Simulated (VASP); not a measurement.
# InP: single point with PBE

The system is InP.

```
In P
1.0
     0.00000    2.97989    2.97989
     2.97989    0.00000    2.97989
     2.97989    2.97989    0.00000
In P
1 1
Direct
  0.00000 0.00000 0.00000
  0.25000 0.25000 0.25000
```

* Program: VASP 6.6.1
* Task: single point
* Functional: PBE
* Potentials or basis: VASP PAW PBE potentials, release 64 (In_d, P)
* Cutoff: 500 eV
* k mesh: 10 × 10 × 10
* Occupations: gaussian, width 0.02 eV
* Spin: no spin polarisation

| Property | Result |
| --- | --- |
| Pressure | -0.1 GPa |
| Band gap on the k mesh | 0.44 eV |

Levels at points of the mesh, in eV from the valence-band top:
```
           k point  band 7  band 8  band 9  band 10  band 11  band 12
(0.00, 0.00, 0.00)    0.00    0.00    0.00     0.44     4.09     4.09
(0.50, 0.00, 0.00)   -5.47   -0.90   -0.90     1.38     4.80     4.80
(0.50, 0.50, 0.00)   -5.54   -2.16   -2.16     1.85     2.26     8.91
```

It took 26 s on 1 thread of Intel(R) Xeon(R) Processor (Emerald Rapids) (shared host), peak memory 0.19 GiB.

Caveat: semilocal functionals underestimate gaps, and a narrow one can read as zero; spin-orbit coupling is left out, which moves the levels of the heavy elements.
